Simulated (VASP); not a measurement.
# MgS (P6_3mc) in VASP: settings compared, part 2 of 2

VASP 6.6.1. Earlier steps stand in the parts before.

### 5 Single point, r2SCAN (epitaxial xy strain -0.9%)

POSCAR

```
MgS
1.0
    3.9936154296      0.0000000000      0.0000000000
   -1.9968077148      3.4585724150      0.0000000000
    0.0000000000      0.0000000000      6.5070653259
Mg S
2 2
Direct
    0.6666666667      0.3333333333      0.4988984925
    0.3333333333      0.6666666667      0.9988984925
    0.3333333333      0.6666666667      0.3761005075
    0.6666666667      0.3333333333      0.8761005075
```

INCAR.step1

```
SYSTEM = MgS
PREC     = Accurate       ! precision mode
ENCUT    = 520            ! plane-wave cutoff, eV
ISMEAR   = 0              ! smearing method
SIGMA    = 0.01           ! smearing width, eV
LREAL    = .False.        ! projectors in reciprocal space
LASPH    = .True.         ! aspherical terms in the spheres
NELM     = 80             ! most SCF steps
NBANDS   = 16             ! bands
GGA      = PE             ! functional
ALGO     = Normal         ! electronic algorithm
EDIFF    = 1E-4           ! SCF threshold, eV
LWAVE    = .True.         ! write WAVECAR
LCHARG   = .False.        ! write CHGCAR
```

INCAR.step2

```
SYSTEM = MgS
PREC     = Accurate       ! precision mode
ENCUT    = 520            ! plane-wave cutoff, eV
EDIFF    = 1E-7           ! SCF threshold, eV
ISMEAR   = 0              ! smearing method
SIGMA    = 0.01           ! smearing width, eV
LREAL    = .False.        ! projectors in reciprocal space
LASPH    = .True.         ! aspherical terms in the spheres
NELM     = 80             ! most SCF steps
ALGO     = Normal         ! electronic algorithm
ISIF     = 2              ! what is computed and relaxed
LWAVE    = .False.        ! write WAVECAR
LCHARG   = .False.        ! write CHGCAR
METAGGA  = R2SCAN         ! meta-GGA
LMIXTAU  = .True.       
NBANDS   = 16             ! bands
ISTART   = 1
```

KPOINTS

```
Automatic mesh
0
Gamma
  12 12 4
  0 0 0
```

Potentials or basis: VASP PAW PBE potentials, release 64 (Mg, S).

Started as:

```console
cat potpaw_PBE.64/Mg/POTCAR potpaw_PBE.64/S/POTCAR > POTCAR
cp INCAR.step1 INCAR
mpirun -np 1 vasp_std > vasp.out
cp INCAR.step2 INCAR
mpirun -np 1 vasp_std > vasp.out
```

OUTCAR:

```text
SYSTEM = MgS
   PREC = Accurate
   ENCUT = 520
   EDIFF = 1E-7
   ISMEAR = 0
   LREAL = .False.
   LASPH = .True.
   NELM = 80
   ISIF = 2
   METAGGA = R2SCAN
   ISTART = 1

 ion  position               nearest neighbor table
   1  0.667  0.333  0.499-   3 2.44   3 2.44   3 2.44   4 2.45
   2  0.333  0.667  0.999-   4 2.44   4 2.44   4 2.44   3 2.45
   3  0.333  0.667  0.376-   1 2.44   1 2.44   1 2.44   2 2.45
   4  0.667  0.333  0.876-   2 2.44   2 2.44   2 2.44   1 2.45

  LATTYP: Found a hexagonal cell.
 ALAT       =     3.9936154296
 C/A-ratio  =     1.6293670336

  Lattice vectors:

 A1 = (   3.9936154296,   0.0000000000,   0.0000000000)
 A2 = (  -1.9968077148,   3.4585724150,   0.0000000000)
 A3 = (   0.0000000000,   0.0000000000,   6.5070653259)

Analysis of symmetry for initial positions (statically):
=====================================================================
 Subroutine PRICEL returns:
 Original cell was already a primitive cell.

 Routine SETGRP: Setting up the symmetry group for a
 hexagonal supercell.

 Subroutine GETGRP returns: Found 12 space group operations
 (whereof  6 operations were pure point group operations)
 out of a pool of 24 trial point group operations.

The static configuration has the point symmetry C_3v.
 The point group associated with its full space group is C_6v.

Analysis of symmetry for dynamics (positions and initial velocities):
=====================================================================
 Subroutine PRICEL returns:
 Original cell was already a primitive cell.

 Routine SETGRP: Setting up the symmetry group for a
 hexagonal supercell.

 Subroutine GETGRP returns: Found 12 space group operations
 (whereof  6 operations were pure point group operations)
 out of a pool of 24 trial point group operations.

The dynamic configuration has the point symmetry C_3v.
 The point group associated with its full space group is C_6v.

 Subroutine INISYM returns: Found 12 space group operations
 (whereof  6 operations are pure point group operations),
 and found     1 'primitive' translations

----------------------------------------------------------------------------------------

                                     Primitive cell

  volume of cell :      89.8769

  direct lattice vectors                    reciprocal lattice vectors
     3.993615430  0.000000000  0.000000000     0.250399674  0.144568319  0.000000000
    -1.996807715  3.458572415  0.000000000     0.000000000  0.289136638  0.000000000
     0.000000000  0.000000000  6.507065326     0.000000000  0.000000000  0.153679109

  length of vectors
     3.993615430  3.993615430  6.507065326     0.289136638  0.289136638  0.153679109

  position of ions in fractional coordinates (direct lattice)
     0.666666667  0.333333333  0.498898492
     0.333333333  0.666666667  0.998898492
     0.333333333  0.666666667  0.376100507
     0.666666667  0.333333333  0.876100507

  ion indices of the primitive-cell ions
   primitive index   ion index
                 1           1
                 2           2
                 3           3
                 4           4

----------------------------------------------------------------------------------------

 KPOINTS: Automatic mesh

Automatic generation of k-mesh.
 Grid dimensions read from file:
[... 26 lines left out ...]
  0.333333 -0.000000  0.000000      6.000000
  0.416667 -0.000000  0.000000      6.000000
[... 16 lines left out ...]
  0.250000  0.000000  0.250000     12.000000
  0.333333 -0.000000  0.250000     12.000000
 [... further k-points ...]
   k-points           NKPTS =     57   k-points in BZ     NKDIM =     57   number of bands    NBANDS=     16
   number of dos      NEDOS =    301   number of ions     NIONS =      4
   total plane-waves  NPLWV =  43200
   dimension x,y,z NGX =    30 NGY =   30 NGZ =   48
   dimension x,y,z NGXF=    60 NGYF=   60 NGZF=   96
   ions per type =               2   2
   NGX,Y,Z   is equivalent  to a cutoff of  12.49, 12.49, 12.26 a.u.
   NGXF,Y,Z  is equivalent  to a cutoff of  24.98, 24.98, 24.53 a.u.
 SYSTEM =  MgS
   PREC   = accura    normal or accurate (medium, high low for compatibility)
   ISTART =      1    job   : 0-new  1-cont  2-samecut
   ICHARG =      0    charge: 1-file 2-atom 10-const
   ISPIN  =      1    spin polarized calculation?
   LNONCOLLINEAR =      F non collinear calculations
   LSORBIT =      F    spin-orbit coupling
   LASPH  =      T    aspherical Exc in radial PAW
   ENCUT  =  520.0 eV  38.22 Ry    6.18 a.u.   7.43  7.43 12.10*2*pi/ulx,y,z
   NELM   =     80;   NELMIN=  2; NELMDL=  0     # of ELM steps
   EDIFF  = 0.1E-06   stopping-criterion for ELM
   LREAL  =      F    real-space projection
   EDIFFG = 0.1E-05   stopping-criterion for IOM
   NSW    =      0    number of steps for IOM
   IBRION =     -1    ionic relax: 0-MD 1-quasi-New 2-CG
   NFREE  =      0    steps in history (QN), initial steepest desc. (CG)
   ISIF   =      2    stress and relaxation
   ISYM   =      2    0-nonsym 1-usesym 2-fastsym
   POTIM  = 0.5000    time-step for ionic-motion
   TEBEG  =    0.0;   TEEND  =   0.0 temperature during run
   PSTRESS=    0.0 pullay stress
   NELECT =      16.0000    total number of electrons
   NUPDOWN=      -1.0000    fix difference up-down
   EMIN   =  10.00;   EMAX   =-10.00  energy-range for DOS
   EFERMI =   0.00;   METHOD = LEGACY
   ISMEAR =     0;   SIGMA  =   0.01  broadening in eV -4-tet -1-fermi 0-gaus
   EFERMI_NEDOS =   21; number of points for ismear=-14 and -15
   IALGO  =     38    algorithm
   IMIX   =      4    mixing-type and parameters
     AMIX     =   0.40;   BMIX     =  1.00
     AMIX_MAG =   1.60;   BMIX_MAG =  1.00
  volume/ion in A,a.u.               =      22.47       151.63
  Fermi-wavevector in a.u.,A,eV,Ry     =   0.920942  1.740327 11.539554  0.848133
  Thomas-Fermi vector in A             =   2.046303
   LORBIT       =      0    0 simple, 1 ext, 2 COOP (PROOUT), +10 PAW based schemes
   METAGGA = R2SCAN    functional components
   LHFCALC =     F    Hartree Fock is set to
   AEXX    =    0.0000 exact exchange contribution
   IVDW    =     0    specifies the selected vdW correction
   LEPSILON=     F    determine dielectric tensor
   LRPA    =     F    only Hartree local field effects (RPA)
 non-spin polarized calculation
 Gauss-broadening in eV      SIGMA  =   0.01
  energy-cutoff  :      520.00
  volume of cell :       89.88
 maximum number of plane-waves:      2442
 NGX is ok and might be reduce to    30

 number of electron      16.0000000 magnetization

 Free energy of the ion-electron system (eV)
  ---------------------------------------------------
  ext. energy  EPLUGINS =         0.00000000
  ---------------------------------------------------
  free energy    TOTEN  =       -30.93343008 eV

  energy without entropy =      -30.93343008  energy(sigma->0) =      -30.93343008

 E-fermi :   0.9425     XC(G=0):  -8.8082

 val. band max:        0.8581113489   @ k =   0.0000   0.0000   0.0000
 cond. band min:       5.1023521762   @ k =   0.0000   0.0000   0.0000
 fundamental gap:      4.2442408273
 Fermi energy:         0.9424752707

 k-point     1 :       0.0000    0.0000    0.0000
  band No.  band energies     occupation
      1     -10.9536      2.00000
      2     -10.2298      2.00000
      3      -2.3634      2.00000
      4       0.4476      2.00000
      5       0.4476      2.00000
      6       0.8403      2.00000
[... 433 lines left out ...]
      3      -1.8705      2.00000
      4      -1.4132      2.00000
      5      -0.7728      2.00000
      6      -0.0183      2.00000
[... 8 lines left out ...]
     15      10.7262      0.00000
     16      11.8202      0.00000

 [... further k-points ...]

------------------------ aborting loop because EDIFF is reached ----------------------------------------

  FORCE on cell =-STRESS in cart. coord.  units (eV):
  Direction    XX          YY          ZZ          XY          YZ          ZX
  --------------------------------------------------------------------------------------
  -------------------------------------------------------------------------------------
  Total        0.3418849      0.3418849     -0.1503114      0.0000000      0.0000000      0.0000000
  in kB        6.0945579      6.0945579     -2.6795025      0.0000000      0.0000000      0.0000000
  external PRESSURE =       3.1698711 kB  Pullay stress =       0.0000000 kB

 VOLUME and BASIS-vectors are now :
 -----------------------------------------------------------------------------
  energy-cutoff  :      520.00
  volume of cell :       89.88
      direct lattice vectors                 reciprocal lattice vectors
     3.993615430  0.000000000  0.000000000     0.250399674  0.144568319  0.000000000
    -1.996807715  3.458572415  0.000000000     0.000000000  0.289136638  0.000000000
     0.000000000  0.000000000  6.507065326     0.000000000  0.000000000  0.153679109

 POSITION                                       TOTAL-FORCE (eV/Angst)
 -----------------------------------------------------------------------------------
      1.99681      1.15286      3.24637         0.000000     -0.000000      0.004878
     -0.00000      2.30571      6.49990        -0.000000      0.000000      0.004878
     -0.00000      2.30571      2.44731         0.000000     -0.000000     -0.004878
      1.99681      1.15286      5.70084         0.000000      0.000000     -0.004878
 -----------------------------------------------------------------------------------
    total drift:                               -0.000000      0.000000      0.015595

  FREE ENERGIE OF THE ION-ELECTRON SYSTEM (eV)
  ---------------------------------------------------
  free  energy   TOTEN  =       -30.9334300825 eV

  energy  without entropy=      -30.9334300825  energy(sigma->0) =      -30.93343008
```

Wall time 3.5 min (1 thread of Intel Xeon Platinum 8488C (Sapphire Rapids), shared host); peak memory 0.25 GiB.

What came out:

- Free energy: -30.9334 eV
- Pressure: 0.3 GPa
- Largest force: 0.005 eV/Å
- Band gap on the k mesh: 4.24 eV

Forces in eV/Å, atoms in the order of the input:
```
Mg   0.000  0.000  0.005
Mg   0.000  0.000  0.005
S    0.000  0.000 -0.005
S    0.000  0.000 -0.005
```

Stress tensor (GPa, compression positive):
```
 0.61  0.00  0.00
 0.00  0.61  0.00
 0.00  0.00 -0.27
```

Caveat: the cell differs from its parent crystal (epitaxial xy strain -0.9%); the PAW data sets were made with another functional, which shifts forces and pressure a little. A k mesh can miss the band edges.

### 6 Summary

```tsv
level	cell	smearing	gap on the mesh (eV)	pressure (GPa)
PBE	a = 4.029, b = 4.029, c = 6.454 Å, angles 90.0, 90.0, 120.0°, 4 atoms, atomic positions A	fermi-dirac 0.02 eV	3.46	0.9
r2SCAN	a = 3.825, b = 3.825, c = 6.128 Å, angles 90.0, 90.0, 120.0°, 4 atoms, atomic positions B	gaussian 0.01 eV	5.00	12.5
r2SCAN	a = 3.861, b = 3.861, c = 6.454 Å, angles 90.0, 90.0, 120.0°, 4 atoms, atomic positions C	gaussian 0.01 eV	4.58	5.8
r2SCAN	a = 3.994, b = 3.994, c = 6.507 Å, angles 90.0, 90.0, 120.0°, 4 atoms, atomic positions D	gaussian 0.01 eV	4.24	0.3
```

Alike in all rows: task single point; potentials or basis VASP PAW PBE potentials, release 64 (Mg, S); no spin polarisation; k mesh 12 × 12 × 4; cutoff (eV) 520.

Caveats: the PAW data sets were made with another functional, which shifts forces and pressure a little (at least some runs); the cell stands under pressure (at least some runs).

Total energies depend on the potentials used, so only differences within one code and one set of settings carry meaning.
